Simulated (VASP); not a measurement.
**Y: single point with PBE**

Y:

```
Y
1.0
     3.65150    0.00000    0.00000
    -1.82575    3.16229    0.00000
     0.00000    0.00000    5.74740
Y
2
Direct
  0.33333 0.66667 0.25000
  0.66667 0.33333 0.75000
```

* Program: VASP 6.6.1
* Task: single point
* Functional: PBE
* Potentials or basis: VASP PAW PBE potentials, release 64 (Y_sv)
* Cutoff: 500 eV
* k mesh: 2 × 2 × 1
* Occupations: fermi-dirac, width 0.25852 eV
* Spin: non-collinear spin, zero start, spin-orbit coupling
* Starting moments: [[0.0, 0.0, 0.0], [0.0, 0.0, 0.0]] μB
* Dipole correction: no
* Further INCAR settings: ALGO = Normal; EDIFF = 1e-06; NBANDS = 34

- Pressure: -7.4 GPa
- Net moment: 0.00 μB per cell
- Valence electrons inside the program's atomic spheres: Y 9.40

Stress tensor (GPa, compression positive):
```
-6.94  0.00  0.00
 0.00 -6.94  0.00
 0.00  0.00 -8.39
```

Moments on the atoms (μB; x, y, z):
```
Y   0.00 0.00 0.00
Y   0.00 0.00 0.00
```

It took 35 s on 1 thread of Intel(R) Xeon(R) Processor (Emerald Rapids) (shared host), peak memory 0.29 GiB.

Caveat: the k points lie up to 1.09 Å⁻¹ apart, too coarse for converged energies, forces and pressures; so wide a smearing shifts energies and pressures.
